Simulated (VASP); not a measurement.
A run of VASP 6.6.1 is set up as follows.

INCAR

```
PREC = Accurate
ENCUT = 600
EDIFF = 1E-6
ISMEAR = -1
SIGMA = 0.05
LREAL = False
LASPH = True
NELM = 120
ALGO = Normal
ISIF = 2
LWAVE = False
LCHARG = True
GGA = B5
ALDAX = 1.0
AGGAX = 1.0
AGGAC = 1.0
ALDAC = 0.0
LELF = True
LVHAR = True
NBANDS = 18
GGA_COMPAT = False
```

KPOINTS

```
Automatic mesh
0
Gamma
  8 8 8
```

Contents of POSCAR:

```
BiO
1.0
    2.0204170386      1.1664883211      3.2305676907
   -2.0204170386      1.1664883211      3.2305676907
    0.0000000000     -2.3329766422      3.2305676907
Bi O
1 1
Direct
    0.0095482431      0.0095482431      0.0095482431
    0.2654517569      0.2654517569      0.2654517569
```

Potentials or basis: VASP PAW PBE potentials, release 64 (Bi_d, O).

Command:

```sh
$ cat potpaw_PBE.64/Bi_d/POTCAR potpaw_PBE.64/O/POTCAR > POTCAR
$ mpirun -np 1 vasp_std > vasp.out
```

(1) Estimate the pressure.

## Answers

(1) 0.2 GPa.

Caveat: the PAW data sets were made with another functional, which shifts forces and pressure a little; an odd number of electrons without spin polarisation forces a metal; a magnetic or distorted state may lie lower.

The BLYP single point behind this (2 atoms in its input) took 98 s (wall time) on one MPI rank of Intel Xeon 8259CL. The host was shared with other jobs.
